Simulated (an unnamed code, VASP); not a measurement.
**Two plane-wave programs on MgS**

File POSCAR:

```
MgS
1.0
    3.5860142181      0.0000000000      0.0000000000
   -1.7930071091      3.1055794112      0.0000000000
    0.0000000000      0.0000000000      6.1473560943
Mg S
2 2
Direct
    0.0000000000      0.0000000000      0.0000000000
    0.0000000000      0.0000000000      0.5000000000
    0.3333333333      0.6666666667      0.2500000000
    0.6666666667      0.3333333333      0.7500000000
```

Contents of INCAR.step1:

```
PREC = Accurate ; ENCUT = 520
EDIFF = 1E-5 ; ISMEAR = 0
SIGMA = 0.01 ; LREAL = False
LASPH = True ; NELM = 100
ALGO = Normal ; ISIF = 2
LWAVE = True ; LCHARG = False
GGA = PE ; NBANDS = 16
```

Contents of INCAR.step2:

```
PREC = Accurate ; ENCUT = 520
EDIFF = 1E-6 ; ISMEAR = 0
SIGMA = 0.01 ; LREAL = False
LASPH = True ; NELM = 100
ALGO = Normal ; ISIF = 2
LWAVE = False ; LCHARG = False
GGA = PE ; LHFCALC = True
HFSCREEN = 0.2079 ; PRECFOCK = Normal
ISTART = 1 ; NBANDS = 16
```

KPOINTS

```
Automatic mesh
0
Gamma
  6 6 4
```

Input for the unnamed code:

```yaml
crystal:
  lattice:
    - [3.5860142181, 0.0, 0.0]
    - [-1.7930071091, 3.1055794112, 0.0]
    - [0.0, 0.0, 6.1473560943]
  atoms:
    - { symbol: Mg, position: [0.0, 0.0, 0.0] }
    - { symbol: Mg, position: [0.0, 0.0, 0.5] }
    - { symbol: S, position: [0.3333333333, 0.6666666667, 0.25] }
    - { symbol: S, position: [0.6666666667, 0.3333333333, 0.75] }
kpoints:
  mp_grid: { grid: [6, 6, 4] }
  band_path:
    path:
      - [0.0, 0.0, 0.0]
      - [0.5, 0.0, 0.0]
      - [0.3333333333, 0.3333333333, 0.0]
      - [0.0, 0.0, 0.5]
      - [0.5, 0.0, 0.5]
      - [0.3333333333, 0.3333333333, 0.5]
    npoints: 1
hamiltonian:
  xc: hse06
scf:
  occupations: { method: fixed }
  n_extra_bands: 5
output:
  forces: true
  stress: true
  eigenvalues: true
```

Change from the starting cell: biaxial_xy strain -1.6%.

Alike in both runs: task single point; functional HSE06; k mesh 6 × 6 × 4; no spin polarisation.

|  | VASP | unnamed code |
| --- | --- | --- |
| version | VASP 6.6.1 | unnamed code |
| potentials or method | VASP PAW PBE potentials, release 64 (Mg, S) | plane waves, PAW |
| plane-wave cutoff (eV) | 520 | 420 |
| occupations | gaussian, width 0.01 eV | fixed |
| valence electrons in the cell | 16 | 32 |

|  | VASP | unnamed code | unnamed code less VASP |
| --- | --- | --- | --- |
| gap on the k mesh at the Fermi level (eV) | 4.38 | 4.43 | +0.049 |
| pressure (GPa) | 2.0 | 2.3 | +0.33 |
| traceless stress, the component that is largest in VASP (GPa) | -1.73 | -1.68 | +0.042 |

VASP's potentials hold 16 valence electrons a cell and the unnamed code's 32, so a difference there can come from the potentials and not from the codes. The unnamed code's warnings: stress exchange threshold loose, stress scf threshold loose.

Cost of the runs:

|  | unnamed code | VASP |
| --- | --- | --- |
| wall time | 51 s | not given |
| run on | 4 threads | 1 core |
| processor | Arm Neoverse N1 | virtual AMD Turin |
| launch command | `dft run input.yaml --threads 4 --pin off --max-ram 3686MiB --backend cpu --events-out ev --progress --plain --runs-dir out` | `mpirun -np 1 vasp_std > vasp.out` |

Each time is that of a single run on a shared host, so it is rough. A time includes anything else that the run computed. The unnamed code was a development build. These times show the scale of the cost.
